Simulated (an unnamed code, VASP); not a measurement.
ZnO: VASP beside the unnamed code

The input INCAR:

```
PREC = Accurate ; ENCUT = 520
EDIFF = 1E-6 ; ISMEAR = 0
SIGMA = 0.02 ; LREAL = False
LASPH = True ; NELM = 60
ALGO = Normal ; ISIF = 2
LWAVE = False ; LCHARG = True
GGA = PE ; LELF = True
LVHAR = True ; NBANDS = 46
```

KPOINTS

```
regular mesh
0
Gamma
  1 1 2
```

POSCAR

```
ZnO
1.0
    5.5539546584     -0.0503760360      0.0235822991
   -0.0503760360      5.5467280848      0.0265082227
    0.0139281413      0.0156562458      3.2233220933
Zn O
4 4
Direct
    0.1733351307      0.1899589949      0.5041649851
    0.8086977962      0.8148778227      0.5152137959
    0.7029577823      0.3202943207     -0.0051786393
    0.3209361304      0.6690044796      0.0256401343
    0.8133852284      0.1758602060      0.4796137894
    0.2091628896      0.8178268878      0.4975737415
    0.6754096999      0.6901926661     -0.0273025093
    0.3115893208      0.2971266851     -0.0065755443
```

Input for the unnamed code:

```yaml
crystal:
  lattice:
    - [5.5539546584, -0.050376036, 0.0235822991]
    - [-0.050376036, 5.5467280848, 0.0265082227]
    - [0.0139281413, 0.0156562458, 3.2233220933]
  atoms:
    - { symbol: Zn, position: [0.1733351307, 0.1899589949, 0.5041649851] }
    - { symbol: Zn, position: [0.8086977962, 0.8148778227, 0.5152137959] }
    - { symbol: Zn, position: [0.7029577823, 0.3202943207, -0.0051786393] }
    - { symbol: Zn, position: [0.3209361304, 0.6690044796, 0.0256401343] }
    - { symbol: O, position: [0.8133852284, 0.175860206, 0.4796137894] }
    - { symbol: O, position: [0.2091628896, 0.8178268878, 0.4975737415] }
    - { symbol: O, position: [0.6754096999, 0.6901926661, -0.0273025093] }
    - { symbol: O, position: [0.3115893208, 0.2971266851, -0.0065755443] }
basis:
  ecutwfc: 420
kpoints:
  mp_grid: { grid: [1, 1, 2] }
hamiltonian:
  xc: pbe
scf:
  occupations: { method: gaussian, width: 0.02 }
output:
  forces: true
  stress: true
  eigenvalues: true
```

Change from the starting cell: kmesh displaced: [1, 1, 2] Gamma-centred.

Alike in both runs: task single point; functional PBE; k mesh 1 × 1 × 2; occupations gaussian, width 0.02 eV; no spin polarisation.

|  | VASP | unnamed code |
| --- | --- | --- |
| version | VASP 6.6.1 | unnamed code |
| potentials or method | VASP PAW PBE potentials, release 64 (Zn, O), cutoff 520 eV | scalar-relativistic, plane waves, PAW |
| valence electrons in the cell | 72 | 72 |

|  | VASP | unnamed code | unnamed code less VASP |
| --- | --- | --- | --- |
| gap on the k mesh at the Fermi level (eV) | 0.66 | 0.67 | +0.009 |
| least direct gap on the mesh (eV) | 0.66 | 0.67 | +0.009 |
| pressure (GPa) | 5.8 | 4.7 | -1.14 |
| traceless stress, the component that is largest in VASP (GPa) | 15.38 | 14.85 | -0.535 |
| rms of the force components (eV/Å) | 1.075 | 1.036 | -0.0381 |

Atom by atom the forces differ by 0.040 eV/Å (rms over components).

The k mesh is coarse, so the values compare programs but aren't converged.

Cost of the runs:

|  | VASP | unnamed code |
| --- | --- | --- |
| wall time | not given | 1.5 s |
| run on | 1 core | 2 threads |
| processor | AMD EPYC 7R43 (Zen 3) | Intel Xeon at 2.7 GHz |
| launch command | `mpirun -np 1 vasp_std > vasp.out` | `dft run input.yaml --threads 2 --pin off --max-ram 5120MiB --backend cpu --events-out ev --progress --plain --runs-dir out` |

Each time is that of a single run on a shared host, so it is rough. A run may also have computed things that aren't shown. The unnamed code was a development build. These times show the scale of the cost.
